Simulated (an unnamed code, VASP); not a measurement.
Se: VASP beside the unnamed code

```
Se
1.0
     4.09729    0.00000    0.00000
    -2.04865    3.54836    0.00000
     0.00000    0.00000    4.26163
Se
2
Direct
  0.33333 0.66667 0.00000
  0.66667 0.33333 0.00000
```

Alike in both runs: task relaxation of cell and atoms; functional PBE; k mesh 6 × 6 × 4; occupations gaussian, width 0.1 eV; no spin polarisation.

|  | VASP | unnamed code |
| --- | --- | --- |
| version | VASP 6.6.1 | unnamed code |
| potentials or method | VASP PAW PBE potentials, release 64 (Se), cutoff 600 eV | scalar-relativistic, plane waves, PAW |
| valence electrons in the cell | 12 | 32 |

```csv
,VASP,unnamed code,unnamed code less VASP
"gap on the k mesh at the Fermi level, each at its own relaxed structure (eV)",none,none,-
relaxed volume (Å³/atom),36.73,36.80,+0.069
relaxed length of the cell vector where the two differ most in proportion (Å),4.265,4.275,+0.0104
```

A gap of «none» marks a metal or a gap that the smearing closes. VASP's potentials hold 12 valence electrons a cell and the unnamed code's 32, so a difference there can come from the potentials and not from the codes.

The k mesh is coarse, so the values compare programs but aren't converged. Noted on VASP's run: the volume moved by over 15 %.

Run times:

|  | VASP | unnamed code |
| --- | --- | --- |
| wall time | not given | 20 s |
| run on | 1 core | 1 thread |
| processor | Intel Xeon 6975P-C (Granite Rapids) | Intel Xeon at 2.5 GHz (Skylake/Cascade Lake) |
| launch command | `mpirun -np 1 vasp_std > vasp.out` | `dft run input.yaml --threads 1 --pin off --max-ram 2560MiB --backend cpu --events-out ev --progress --plain --runs-dir out` |

Each time is that of a single run on a host shared with other jobs, which can slow it. The unnamed code's time covers its whole relaxation, of 5 steps. The unnamed code was a development build. These times show the scale of the cost.
